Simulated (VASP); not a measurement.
Here is a VASP 6.6.1 calculation.

Contents of INCAR:

```
  PREC = Accurate
  ENCUT = 450
  EDIFF = 1E-7
  ISMEAR = -1
  SIGMA = 0.08
  LREAL = F
  LASPH = T
  NELM = 200
  ALGO = Normal
  ISIF = 2
  LWAVE = F
  LCHARG = F
  IBRION = 2
  NSW = 100
  EDIFFG = -0.002
  GGA_COMPAT = F
  NELMIN = 4
  LMAXMIX = 6
```

Contents of KPOINTS:

```
regular mesh
0
Gamma
  14 14 14
```

POSCAR

```
ThAs
1.0
    0.0000000000      2.9860000000      2.9860000000
    2.9860000000      0.0000000000      2.9860000000
    2.9860000000      2.9860000000      0.0000000000
Th As
1 1
Direct
    0.0000000000      0.0000000000      0.0000000000
    0.5000000000      0.5000000000      0.5000000000
```

Potentials or basis: VASP PAW LDA potentials, release 64 (Th, As).

Launch:

```bash
$ cat potpaw_LDA.64/Th/POTCAR potpaw_LDA.64/As/POTCAR > POTCAR
$ mpirun -np 1 vasp_std > vasp.out
```

(1) Estimate the band gap on the k mesh.

Results:

(1) zero (an odd number of electrons rules out a gap without spin polarisation).

Caveat: the relaxation stopped at its first step, so nothing moved; spin-orbit coupling is left out, which moves the levels of the heavy elements; an odd number of electrons without spin polarisation forces a metal; a magnetic or distorted state may lie lower.

Timing: the LDA relaxation behind this (2 atoms in its input) needed 63 s (wall time) on one MPI rank of AMD EPYC 7R13 (Zen 3). The host was shared, so the time is rough.
